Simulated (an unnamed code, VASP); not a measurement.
TlAgTe2: VASP beside the unnamed code

```
CELL_PARAMETERS angstrom
-1.94685 1.94685 7.55892
1.94685 -1.94685 7.55892
1.94685 1.94685 -7.55892
ATOMIC_POSITIONS crystal
Tl 0.00000 0.00000 0.00000
Ag 0.75000 0.25000 0.50000
Te 0.36900 0.36900 0.00000
Te 0.63100 0.63100 0.00000
```

Change from the starting cell: volume scaled by 0.98.

Alike in both runs: task single point; functional LDA; k mesh 13 × 13 × 13; occupations fermi-dirac, width 0.05 eV; no spin polarisation.

```csv
,VASP,unnamed code
version,VASP 6.6.1,unnamed code
potentials or method,"VASP PAW LDA potentials, release 64 (Tl_d, Ag, Te), cutoff 520 eV","all-electron LAPW, scalar-relativistic"
```

```tsv
	VASP	unnamed code	unnamed code less VASP
pressure (GPa)	-0.4	-0.4	-0.02
traceless stress, the component that is largest in VASP (GPa)	2.03	2.00	-0.025
rms of the force components (eV/Å)	0.102	0.097	-0.0048
```

LDA's correlation is that of Perdew and Zunger in VASP and of Perdew and Wang (1992) in the unnamed code. Atom by atom the forces differ by 0.005 eV/Å (rms over components). The unnamed code ran all-electron here, and VASP with PAW potentials.

Neither program's run includes spin-orbit coupling.

Time and hardware:

|  | VASP | unnamed code |
| --- | --- | --- |
| wall time | not given | 20 min |
| run on | 1 core | 1 thread |
| processor | Intel Xeon 6975P-C (Granite Rapids) | Arm Neoverse V1 |
| launch command | `mpirun -np 1 vasp_std > vasp.out` | `dft run input.yaml --threads 1 --pin off --max-ram 4096MiB --backend cpu --events-out ev --progress --plain --runs-dir out` |

Each run was timed once on a shared host, so it is rough. A run may also have computed things that aren't shown. The unnamed code was a development build. These times show the scale of the cost.
